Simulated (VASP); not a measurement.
# MnS in VASP: single point with PBEsol

Aim: the single point of MnS with PBEsol.

Everything below comes from runs of VASP 6.6.1. Logs are shortened: lines on timing, memory, paths and dates and some standing lists are left out, and cuts for length are marked.

### 1 The cell of the first run

The cell holds a slab with vacuum, 10 atoms: a = 3.491 Å, b = 3.491 Å, c = 24.875 Å, α = 90.00°, β = 90.00°, γ = 90.00°.

### 2 Single point, PBEsol, collinear spin, ferromagnetic start

INCAR reads:

```
PREC     = Accurate       # precision mode
ENCUT    = 520            # plane-wave cutoff, eV
EDIFF    = 1E-6           # SCF threshold, eV
ISMEAR   = 0              # smearing method
SIGMA    = 0.1            # smearing width, eV
LREAL    = False          # projectors in reciprocal space
LASPH    = True           # aspherical terms in the spheres
NELM     = 150            # most SCF steps
ALGO     = Normal         # electronic algorithm
ISIF     = 2              # what is computed and relaxed
LWAVE    = False          # write WAVECAR
LCHARG   = False          # write CHGCAR
ISPIN    = 2              # spin polarisation
MAGMOM   = 4.04 4.04 4.04 4.04 4.04 0 0 0 0 0 # initial moments
LORBIT   = 11             # projections on sites
LMAXMIX  = 4              # l up to which the mixer works
LDIPOL   = True         
IDIPOL   = 3            
DIPOL    = 0.5 0.5 0.500
GGA      = PS             # functional
NBANDS   = 62             # bands
KPAR     = 4
```

KPOINTS reads:

```
regular mesh
0
Gamma
  10 10 1
```

POSCAR reads:

```
MnS
1.0
    3.4913561605      0.0000000000      0.0000000000
    0.0000000000      3.4913561605      0.0000000000
    0.0000000000      0.0000000000     24.8750464664
Mn S
5 5
Direct
    0.5000000000      0.5000000000      0.3074439410
    0.0000000000      0.0000000000      0.3983807449
    0.5000000000      0.5000000000      0.4999999970
    0.0000000000      0.0000000000      0.6016192600
    0.5000000000      0.5000000000      0.6925560559
    0.0000000000      0.0000000000      0.2991509751
    0.5000000000      0.5000000000      0.4045648568
    0.0000000000      0.0000000000      0.5000000016
    0.5000000000      0.5000000000      0.5954351400
    0.0000000000      0.0000000000      0.7008490277
```

Potentials or basis: VASP PAW PBE potentials, release 64 (Mn_pv, S).

Command:

```
$ cat potpaw_PBE.64/Mn_pv/POTCAR potpaw_PBE.64/S/POTCAR > POTCAR
$ mpirun -np 4 vasp_std > vasp.out
```

OUTCAR:

```text
PREC = Accurate
   ENCUT = 520
   EDIFF = 1E-6
   ISMEAR = 0
   LREAL = False
   LASPH = True
   NELM = 150
   ISIF = 2
   ISPIN = 2
   LORBIT = 11
   GGA = PS

 ion  position               nearest neighbor table
   1  0.500  0.500  0.307-   7 2.42   6 2.48   6 2.48   6 2.48   6 2.48
   2  0.000  0.000  0.398-   6 2.47   7 2.47   7 2.47   7 2.47   7 2.47   8 2.53
   3  0.500  0.500  0.500-   7 2.37   9 2.37   8 2.47   8 2.47   8 2.47   8 2.47
   4  0.000  0.000  0.602-  10 2.47   9 2.47   9 2.47   9 2.47   9 2.47   8 2.53
   5  0.500  0.500  0.693-   9 2.42  10 2.48  10 2.48  10 2.48  10 2.48
   6  0.000  0.000  0.299-   2 2.47   1 2.48   1 2.48   1 2.48   1 2.48
   7  0.500  0.500  0.405-   3 2.37   1 2.42   2 2.47   2 2.47   2 2.47   2 2.47
   8  0.000  0.000  0.500-   3 2.47   3 2.47   3 2.47   3 2.47   2 2.53   4 2.53
   9  0.500  0.500  0.595-   3 2.37   5 2.42   4 2.47   4 2.47   4 2.47   4 2.47
  10  0.000  0.000  0.701-   4 2.47   5 2.48   5 2.48   5 2.48   5 2.48

  LATTYP: Found a simple tetragonal cell.
 ALAT       =     3.4913561605
 C/A-ratio  =     7.1247519081

  Lattice vectors:

 A1 = (   3.4913561605,   0.0000000000,   0.0000000000)
 A2 = (   0.0000000000,   3.4913561605,   0.0000000000)
 A3 = (   0.0000000000,   0.0000000000,  24.8750464664)

Analysis of symmetry for initial positions (statically):
=====================================================================
 Subroutine PRICEL returns:
 Original cell was already a primitive cell.

 Routine SETGRP: Setting up the symmetry group for a
 simple tetragonal supercell.

 Subroutine GETGRP returns: Found 16 space group operations
 (whereof 16 operations were pure point group operations)
 out of a pool of 16 trial point group operations.

The static configuration has the point symmetry D_4h.

Analysis of symmetry for dynamics (positions and initial velocities):
=====================================================================
 Subroutine PRICEL returns:
 Original cell was already a primitive cell.

 Routine SETGRP: Setting up the symmetry group for a
 simple tetragonal supercell.

 Subroutine GETGRP returns: Found 16 space group operations
 (whereof 16 operations were pure point group operations)
 out of a pool of 16 trial point group operations.

The dynamic configuration has the point symmetry D_4h.

Analysis of structural, dynamic, and magnetic symmetry:
[... 178 lines left out ...]
 val. band max:        2.1290712938   @ k =   0.5000   0.2000   0.0000
 cond. band min:       2.1428126998   @ k =   0.4000   0.2000   0.0000
 fundamental gap:      0.0137414060
 Fermi energy:         2.1399348705

 spin component 1

 k-point     1 :       0.0000    0.0000    0.0000
  band No.  band energies     occupation
      1     -48.1779      1.00000
      2     -48.1779      1.00000
      3     -48.1400      1.00000
      4     -48.1276      1.00000
      5     -48.1276      1.00000
      6     -48.1276      1.00000
[... 1291 lines left out ...]
     58       0.4739      1.00000
     59       0.5881      1.00000
 Fermi energy:         2.1399348705

 spin component 2

 k-point     1 :       0.0000    0.0000    0.0000
  band No.  band energies     occupation
      1     -44.4099      1.00000
      2     -44.2855      1.00000
      3     -44.2855      1.00000
      4     -44.1083      1.00000
      5     -44.1080      1.00000
      6     -44.1003      1.00000
[... 1291 lines left out ...]
     58       3.7961      0.00000
     59       3.8437      0.00000
 [bands above 59 left out]

------------------------ aborting loop because EDIFF is reached ----------------------------------------

 vacuum level on the upper side and lower side of the slab       (xc-potential included)         0.001         0.001

  FORCE on cell =-STRESS in cart. coord.  units (eV):
  Direction    XX          YY          ZZ          XY          YZ          ZX
  --------------------------------------------------------------------------------------
  -------------------------------------------------------------------------------------
  Total       -2.5501682     -2.5501682      0.2019437      0.0000000      0.0000000      0.0000000
  in kB      -13.4749513    -13.4749513      1.0670593      0.0000000      0.0000000      0.0000000
  external PRESSURE =      -8.6276144 kB  Pullay stress =       0.0000000 kB

 VOLUME and BASIS-vectors are now :
 -----------------------------------------------------------------------------
  energy-cutoff  :      520.00
  volume of cell :      303.22
      direct lattice vectors                 reciprocal lattice vectors
     3.491356161  0.000000000  0.000000000     0.286421652  0.000000000  0.000000000
     0.000000000  3.491356161  0.000000000     0.000000000  0.286421652  0.000000000
     0.000000000  0.000000000 24.875046466     0.000000000  0.000000000  0.040200930

 POSITION                                       TOTAL-FORCE (eV/Angst)
 -----------------------------------------------------------------------------------
      1.74568      1.74568      7.64768         0.000000      0.000000     -0.010693
      0.00000      0.00000      9.90974        -0.000000      0.000000     -0.002220
      1.74568      1.74568     12.43752         0.000000     -0.000000      0.000000
      0.00000      0.00000     14.96531        -0.000000      0.000000      0.002220
      1.74568      1.74568     17.22736         0.000000     -0.000000      0.010693
      0.00000      0.00000      7.44139         0.000000     -0.000000     -0.019205
      1.74568      1.74568     10.06357         0.000000     -0.000000      0.009618
      0.00000      0.00000     12.43752         0.000000     -0.000000      0.000000
      1.74568      1.74568     14.81148         0.000000      0.000000     -0.009618
      0.00000      0.00000     17.43365        -0.000000     -0.000000      0.019205
 -----------------------------------------------------------------------------------
    total drift:                                0.000000      0.000000     -0.000002

  FREE ENERGIE OF THE ION-ELECTRON SYSTEM (eV)
  ---------------------------------------------------
  free  energy   TOTEN  =       -74.2315020347 eV

  energy  without entropy=      -74.2032019277  energy(sigma->0) =      -74.21735198

 vacuum level on the upper side and lower side of the slab         6.157         6.157

 total charge

# of ion       s       p       d       tot
------------------------------------------
    1        0.242   6.192   5.013  11.447
    2        0.248   6.218   5.029  11.495
    3        0.263   6.240   5.039  11.541
    4        0.248   6.218   5.029  11.495
    5        0.242   6.192   5.013  11.447
    6        1.322   2.383   0.000   3.705
    7        1.321   2.404   0.000   3.725
    8        1.329   2.370   0.000   3.699
    9        1.321   2.404   0.000   3.725
   10        1.322   2.383   0.000   3.705
--------------------------------------------------
tot          7.858  43.002  25.124  75.985

 magnetization (x)

# of ion       s       p       d       tot
------------------------------------------
    1        0.053   0.037   3.874   3.964
    2        0.050   0.042   3.645   3.737
    3        0.053   0.047   3.518   3.618
    4        0.050   0.042   3.645   3.737
    5        0.053   0.037   3.874   3.964
    6        0.019   0.039   0.000   0.057
    7        0.024   0.033   0.000   0.058
    8        0.028   0.005   0.000   0.034
    9        0.024   0.033   0.000   0.058
   10        0.019   0.039   0.000   0.057
--------------------------------------------------
tot          0.374   0.355  18.555  19.285
```

stdout:

```text
POSCAR found type information on POSCAR MnS
 POSCAR found :  2 types and      10 ions
 scaLAPACK will be used
 -----------------------------------------------------------------------------
|                                                                             |
|                                                                             |
|     You enforced a specific xc type in the INCAR file but a different       |
|     I HOPE YOU KNOW WHAT YOU ARE DOING!                                     |
|                                                                             |
 -----------------------------------------------------------------------------

 LDA part: xc-table for (Slater+PW92), standard interpolation
 POSCAR, INCAR and KPOINTS ok, starting setup
 FFT: planning ... GRIDC
 FFT: planning ... GRID_SOFT
 FFT: planning ... GRID
 WAVECAR not read
 entering main loop
```

It took 12 min on 4 MPI ranks of Intel Xeon Platinum 8259CL at 2.50GHz (Skylake/Cascade Lake), shared host; peak memory 0.85 GiB.

What came out:

| Property | Result |
| --- | --- |
| Free energy | -74.2315 eV |
| Largest force | 0.019 eV/Å |
| Net moment | 20.66 μB per cell |
| Site moments | Mn +3.96, +3.74, +3.62 (each value once); S +0.06, +0.03 (each value once) μB |
| Valence electrons inside the program's atomic spheres | Mn 11.45, 11.49, 11.54 (each value once); S 3.71, 3.73, 3.70 (each value once) |

Forces in eV/Å, atoms in the order of the input:
```
Mn   0.000  0.000 -0.011
Mn   0.000  0.000 -0.002
Mn   0.000  0.000  0.000
Mn   0.000  0.000  0.002
Mn   0.000  0.000  0.011
S    0.000  0.000 -0.019
S    0.000  0.000  0.010
S    0.000  0.000  0.000
S    0.000  0.000 -0.010
S    0.000  0.000  0.019
```

Caveat: the PAW data sets were made with another functional, which shifts forces and pressure a little; semilocal functionals often make such compounds metallic where correlation or magnetic order opens a gap, which also shifts bond lengths; the run started ferromagnetic, and an antiferromagnetic order may lie lower in energy. With open d or f shells a metallic result of PBEsol can be an artefact of self-interaction; +U or a hybrid may open a gap.
